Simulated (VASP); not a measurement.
# MoN2 (P1) in VASP: single point with PBEsol

Aim: the single point of MoN2 with PBEsol.

Everything below comes from runs of VASP 6.6.1. Logs are shortened: lines on timing, memory, paths and dates and some standing lists are left out, and cuts for length are marked.

## 1. The cell of the first run

The typed cell holds 6 atoms: a = 4.287 Å, b = 4.287 Å, c = 2.728 Å, α = 90.00°, β = 90.00°, γ = 90.00°.

## 2. Single point, PBEsol (all N atoms moved 0.1 Å in one direction)

The input, INCAR:

```
ALGO = Normal
EDIFF = 1E-6
ENCUT = 600
GGA = PS
GGA_COMPAT = False
ISIF = 2
ISMEAR = 0
LASPH = True
LCHARG = True
LELF = True
LREAL = False
LVHAR = True
LWAVE = False
NBANDS = 33
NELM = 120
PREC = Accurate
SIGMA = 0.15
```

The input, KPOINTS:

```
k-points
0
Gamma
  8 8 12
```

The input, POSCAR:

```
MoN2
1.0
    4.2866467465      0.0000000000      0.0000000000
    0.0000000000      4.2866467465      0.0000000000
    0.0000000000      0.0000000000      2.7284347074
Mo N
2 4
Direct
    0.5091817355      0.4980594183     -0.0194841825
    0.0091817355     -0.0019405817     -0.0194841825
    0.8827046946      0.3882658533      0.5097420913
    0.1081135698      0.6136747285      0.5097420913
    0.3827046946      0.1136747285      0.5097420913
    0.6081135698      0.8882658533      0.5097420913
```

Potentials or basis: VASP PAW PBE potentials, release 64 (Mo_sv, N).

Started as:

```bash
> cat potpaw_PBE.64/Mo_sv/POTCAR potpaw_PBE.64/N/POTCAR > POTCAR
> mpirun -np 1 vasp_std > vasp.out
```

OUTCAR:

```text
EDIFF = 1E-6
   ENCUT = 600
   GGA = PS
   ISIF = 2
   ISMEAR = 0
   LASPH = True
   LREAL = False
   NELM = 120
   PREC = Accurate

 ion  position               nearest neighbor table
   1  0.509  0.498  0.981-   3 2.11   6 2.15   5 2.16   4 2.20   3 2.21   6 2.25   5 2.26   4 2.30
                             2 3.03   2 3.03   2 3.03   2 3.03
   2  0.009  0.998  0.981-   5 2.11   4 2.13   3 2.18   6 2.20   5 2.21   4 2.23   3 2.28   6 2.29
                             1 3.03   1 3.03   1 3.03   1 3.03
   3  0.883  0.388  0.510-   4 1.37   1 2.11   2 2.18   1 2.21   2 2.28
   4  0.108  0.614  0.510-   3 1.37   2 2.13   1 2.20   2 2.23   1 2.30
   5  0.383  0.114  0.510-   6 1.37   2 2.11   1 2.16   2 2.21   1 2.26
   6  0.608  0.888  0.510-   5 1.37   1 2.15   2 2.20   1 2.25   2 2.29

  LATTYP: Found a simple tetragonal cell.
 ALAT       =     4.2866467465
 C/A-ratio  =     0.6364962799

  Lattice vectors:

 A1 = (   4.2866467465,   0.0000000000,   0.0000000000)
 A2 = (   0.0000000000,   4.2866467465,   0.0000000000)
 A3 = (   0.0000000000,   0.0000000000,   2.7284347074)

Analysis of symmetry for initial positions (statically):
=====================================================================
 Subroutine PRICEL returns:
 Original cell was already a primitive cell.

 Routine SETGRP: Setting up the symmetry group for a
 simple tetragonal supercell.

 Subroutine GETGRP returns: Found  1 space group operations
 (whereof  1 operations were pure point group operations)
 out of a pool of 16 trial point group operations.

The static configuration has the point symmetry C_1 .

Analysis of symmetry for dynamics (positions and initial velocities):
=====================================================================
 Subroutine PRICEL returns:
 Original cell was already a primitive cell.

 Routine SETGRP: Setting up the symmetry group for a
 simple tetragonal supercell.

 Subroutine GETGRP returns: Found  1 space group operations
 (whereof  1 operations were pure point group operations)
 out of a pool of 16 trial point group operations.

The dynamic configuration has the point symmetry C_1 .

 Subroutine INISYM returns: Found  1 space group operations
 (whereof  1 operations are pure point group operations),
 and found     1 'primitive' translations

----------------------------------------------------------------------------------------

                                     Primitive cell

  volume of cell :      50.1359

  direct lattice vectors                    reciprocal lattice vectors
     4.286646746  0.000000000  0.000000000     0.233282577  0.000000000  0.000000000
     0.000000000  4.286646746  0.000000000     0.000000000  0.233282577  0.000000000
     0.000000000  0.000000000  2.728434707     0.000000000  0.000000000  0.366510511

  length of vectors
     4.286646746  4.286646746  2.728434707     0.233282577  0.233282577  0.366510511

  position of ions in fractional coordinates (direct lattice)
     0.509181736  0.498059418  0.980515817
     0.009181736  0.998059418  0.980515817
     0.882704695  0.388265853  0.509742091
     0.108113570  0.613674729  0.509742091
     0.382704695  0.113674729  0.509742091
     0.608113570  0.888265853  0.509742091

  ion indices of the primitive-cell ions
   primitive index   ion index
                 1           1
                 2           2
                 3           3
                 4           4
                 5           5
                 6           6

----------------------------------------------------------------------------------------

 KPOINTS: k-points

Automatic generation of k-mesh.
 Grid dimensions read from file:
 generate k-points for:    8    8   12

 Generating k-lattice:

  Cartesian coordinates                     Fractional coordinates (reciprocal lattice)
     0.029160322  0.000000000  0.000000000     0.125000000  0.000000000  0.000000000
     0.000000000  0.029160322  0.000000000     0.000000000  0.125000000  0.000000000
     0.000000000  0.000000000  0.030542543     0.000000000  0.000000000  0.083333333

  Length of vectors
     0.029160322  0.029160322  0.030542543

  Shift w.r.t. Gamma in fractional coordinates (k-lattice)
     0.000000000  0.000000000  0.000000000

 Subroutine IBZKPT returns following result:
 ===========================================

 Found    388 irreducible k-points:

 Following reciprocal coordinates:
            Coordinates               Weight
  0.000000  0.000000  0.000000      1.000000
  0.125000  0.000000  0.000000      2.000000
  0.000000  0.125000  0.000000      2.000000
  0.250000  0.000000  0.000000      2.000000
  0.000000  0.250000  0.000000      2.000000
  0.375000  0.000000  0.000000      2.000000
[... 16 lines left out ...]
 -0.250000  0.250000  0.000000      2.000000
  0.375000  0.250000  0.000000      2.000000
 [... further k-points ...]
   k-points           NKPTS =    388   k-points in BZ     NKDIM =    388   number of bands    NBANDS=     33
   number of dos      NEDOS =    301   number of ions     NIONS =      6
   total plane-waves  NPLWV =  31104
   dimension x,y,z NGX =    36 NGY =   36 NGZ =   24
   dimension x,y,z NGXF=    72 NGYF=   72 NGZF=   48
   ions per type =               2   4
   NGX,Y,Z   is equivalent  to a cutoff of  13.96, 13.96, 14.62 a.u.
   NGXF,Y,Z  is equivalent  to a cutoff of  27.92, 27.92, 29.25 a.u.
 SYSTEM =  unknown system
   PREC   = accura    normal or accurate (medium, high low for compatibility)
   ISTART =      0    job   : 0-new  1-cont  2-samecut
   ICHARG =      2    charge: 1-file 2-atom 10-const
   ISPIN  =      1    spin polarized calculation?
   LNONCOLLINEAR =      F non collinear calculations
   LSORBIT =      F    spin-orbit coupling
   LASPH  =      T    aspherical Exc in radial PAW
   ENCUT  =  600.0 eV  44.10 Ry    6.64 a.u.   8.56  8.56  5.45*2*pi/ulx,y,z
   NELM   =    120;   NELMIN=  2; NELMDL= -5     # of ELM steps
   EDIFF  = 0.1E-05   stopping-criterion for ELM
   LREAL  =      F    real-space projection
   EDIFFG = 0.1E-04   stopping-criterion for IOM
   NSW    =      0    number of steps for IOM
   IBRION =     -1    ionic relax: 0-MD 1-quasi-New 2-CG
   NFREE  =      0    steps in history (QN), initial steepest desc. (CG)
   ISIF   =      2    stress and relaxation
   ISYM   =      2    0-nonsym 1-usesym 2-fastsym
   POTIM  = 0.5000    time-step for ionic-motion
   TEBEG  =    0.0;   TEEND  =   0.0 temperature during run
   PSTRESS=    0.0 pullay stress
   NELECT =      48.0000    total number of electrons
   NUPDOWN=      -1.0000    fix difference up-down
   EMIN   =  10.00;   EMAX   =-10.00  energy-range for DOS
   EFERMI =   0.00;   METHOD = LEGACY
   ISMEAR =     0;   SIGMA  =   0.15  broadening in eV -4-tet -1-fermi 0-gaus
   EFERMI_NEDOS =   21; number of points for ismear=-14 and -15
   IALGO  =     38    algorithm
   IMIX   =      4    mixing-type and parameters
     AMIX     =   0.40;   BMIX     =  1.00
     AMIX_MAG =   1.60;   BMIX_MAG =  1.00
  volume/ion in A,a.u.               =       8.36        56.39
  Fermi-wavevector in a.u.,A,eV,Ry     =   1.613512  3.049096 35.421702  2.603422
  Thomas-Fermi vector in A             =   2.708570
   LORBIT       =      0    0 simple, 1 ext, 2 COOP (PROOUT), +10 PAW based schemes
   GGA     = PS    functional components
   LHFCALC =     F    Hartree Fock is set to
   AEXX    =    0.0000 exact exchange contribution
   IVDW    =     0    specifies the selected vdW correction
   LEPSILON=     F    determine dielectric tensor
   LRPA    =     F    only Hartree local field effects (RPA)
 non-spin polarized calculation
 Gauss-broadening in eV      SIGMA  =   0.15
  energy-cutoff  :      600.00
  volume of cell :       50.14
 maximum number of plane-waves:      1696
 NGX is ok and might be reduce to    36
   NGX = 17   NGY = 17   NGZ = 11

 number of electron      48.0000000 magnetization

 Free energy of the ion-electron system (eV)
  ---------------------------------------------------
  ext. energy  EPLUGINS =         0.00000000
  ---------------------------------------------------
  free energy    TOTEN  =       -58.71421344 eV

  energy without entropy =      -58.69808020  energy(sigma->0) =      -58.70614682

 E-fermi :  12.6576     XC(G=0): -14.1005

 val. band max:       12.6559448596   @ k =   0.2500   0.2500   0.0833
 cond. band min:      12.6593863996   @ k =  -0.3750   0.3750   0.1667
 fundamental gap:      0.0034415400
 Fermi energy:        12.6575917654

 k-point     1 :       0.0000    0.0000    0.0000
  band No.  band energies     occupation
      1     -49.2773      2.00000
      2     -49.2041      2.00000
      3     -23.5580      2.00000
      4     -23.5566      2.00000
      5     -23.1614      2.00000
      6     -23.1604      2.00000
[... 25 lines left out ...]
     32      18.7048      0.00000
     33      20.3743      0.00000

 k-point     2 :       0.1250    0.0000    0.0000
  band No.  band energies     occupation
      1     -49.2745      2.00000
      2     -49.2069      2.00000
      3     -23.5469      2.00000
      4     -23.5420      2.00000
      5     -23.1810      2.00000
      6     -23.1759      2.00000
[... 25 lines left out ...]
     32      18.5051      0.00000
     33      20.0652      0.00000

 k-point     3 :       0.0000    0.1250    0.0000
  band No.  band energies     occupation
      1     -49.2745      2.00000
      2     -49.2069      2.00000
      3     -23.5465      2.00000
      4     -23.5425      2.00000
      5     -23.1806      2.00000
      6     -23.1763      2.00000
[... 25 lines left out ...]
     32      18.5451      0.00000
     33      20.0675      0.00000

 k-point     4 :       0.2500    0.0000    0.0000
  band No.  band energies     occupation
      1     -49.2665      2.00000
      2     -49.2147      2.00000
      3     -23.5139      2.00000
      4     -23.5001      2.00000
      5     -23.2345      2.00000
      6     -23.2198      2.00000
[... 25 lines left out ...]
     32      18.0150      0.00000
     33      19.8401      0.00000

 k-point     5 :       0.0000    0.2500    0.0000
  band No.  band energies     occupation
      1     -49.2665      2.00000
      2     -49.2147      2.00000
      3     -23.5134      2.00000
      4     -23.5006      2.00000
      5     -23.2340      2.00000
      6     -23.2202      2.00000
[... 604 lines left out ...]
 k-point    22 :       0.2500    0.2500    0.0000
  band No.  band energies     occupation
      1     -49.2587      2.00000
      2     -49.2221      2.00000
      3     -23.6021      2.00000
      4     -23.4096      2.00000
      5     -23.3406      2.00000
      6     -23.1384      2.00000
[... 25 lines left out ...]
     32      17.5190      0.00000
     33      19.4991      0.00000

 k-point    23 :      -0.2500    0.2500    0.0000
  band No.  band energies     occupation
      1     -49.2587      2.00000
      2     -49.2221      2.00000
      3     -23.6029      2.00000
      4     -23.4089      2.00000
      5     -23.3401      2.00000
      6     -23.1386      2.00000
[... 25 lines left out ...]
     32      17.4897      0.00000
     33      19.4968      0.00000

 k-point    24 :       0.3750    0.2500    0.0000
  band No.  band energies     occupation
      1     -49.2502      2.00000
      2     -49.2304      2.00000
      3     -23.6019      2.00000
      4     -23.4988      2.00000
      5     -23.2579      2.00000
      6     -23.1476      2.00000
[... 25 lines left out ...]
     32      16.9617      0.00000
     33      19.8240      0.00000

 [... further k-points ...]
[... 5 lines left out ...]
  --------------------------------------------------------------------------------------
  -------------------------------------------------------------------------------------
  Total        0.9156039      0.6192717      0.5720946      0.0358647      0.1639547     -0.7844856
  in kB       29.2596580     19.7898677     18.2822436      1.1461170      5.2394484    -25.0695524
  external PRESSURE =      22.4439231 kB  Pullay stress =       0.0000000 kB

 VOLUME and BASIS-vectors are now :
 -----------------------------------------------------------------------------
  energy-cutoff  :      600.00
  volume of cell :       50.14
      direct lattice vectors                 reciprocal lattice vectors
     4.286646746  0.000000000  0.000000000     0.233282577  0.000000000  0.000000000
     0.000000000  4.286646746  0.000000000     0.000000000  0.233282577  0.000000000
     0.000000000  0.000000000  2.728434707     0.000000000  0.000000000  0.366510511

 POSITION                                       TOTAL-FORCE (eV/Angst)
 -----------------------------------------------------------------------------------
      2.18268      2.13500      2.67527        -1.027153      0.585316      0.475402
      0.03936      4.27833      2.67527        -1.168088     -0.125109      0.475470
      3.78384      1.66436      1.39080         0.442031     -0.001851     -0.254351
      0.46344      2.63061      1.39080         0.567761      0.197323     -0.227564
      1.64052      0.48728      1.39080         0.525453     -0.223923     -0.254950
      2.60677      3.80768      1.39080         0.659996     -0.431756     -0.214007
 -----------------------------------------------------------------------------------
    total drift:                               -0.000470      0.000479     -0.000203

  FREE ENERGIE OF THE ION-ELECTRON SYSTEM (eV)
  ---------------------------------------------------
  free  energy   TOTEN  =       -58.7142134424 eV

  energy  without entropy=      -58.6980801980  energy(sigma->0) =      -58.70614682
```

Wall time 13 min (1 thread of Intel Xeon 8259CL, shared host); peak memory 0.65 GiB.

Results:

```
Free energy            : -58.7142 eV
Pressure               : 2.2 GPa
Largest force          : 1.274 eV/Å
Band gap on the k mesh : zero (bands 24 and 25 overlap by 2.46 eV)
```

Forces on the atoms (eV/Å):
```
Mo  -1.027  0.585  0.475
Mo  -1.168 -0.125  0.475
N    0.442 -0.002 -0.254
N    0.568  0.197 -0.228
N    0.525 -0.224 -0.255
N    0.660 -0.432 -0.214
```

Stress tensor (GPa, compression positive):
```
 2.93  0.11 -2.51
 0.11  1.98  0.52
-2.51  0.52  1.83
```

Levels at points of the mesh, in eV from the Fermi level:
```tsv
k point	band 21	band 22	band 23	band 24	band 25	band 26	band 27	band 28
(0.00, 0.00, 0.00)	-3.15	-3.07	-2.41	-1.79	0.67	0.69	1.08	1.85
(0.50, 0.00, 0.00)	-2.12	-2.06	-1.30	-1.25	-0.47	-0.38	2.37	2.39
(0.00, 0.50, 0.00)	-2.24	-1.96	-1.41	-1.16	-0.62	-0.22	2.36	2.40
(0.50, 0.50, 0.00)	-1.02	-0.99	0.34	0.40	0.63	0.66	1.29	1.38
(0.00, 0.00, 0.50)	-2.14	-2.04	0.28	1.52	2.26	2.39	2.61	2.75
(0.50, 0.00, 0.50)	-2.56	-2.55	-1.13	-1.12	2.67	2.69	3.24	3.26
(0.00, 0.50, 0.50)	-2.58	-2.53	-1.15	-1.12	2.66	2.71	3.24	3.31
(0.50, 0.50, 0.50)	-5.21	-5.11	-1.38	-1.37	2.58	2.59	3.59	3.62
```

Caveat: the cell differs from its parent crystal (all N atoms moved 0.1 Å in one direction); the PAW data sets were made with another functional, which shifts forces and pressure a little.
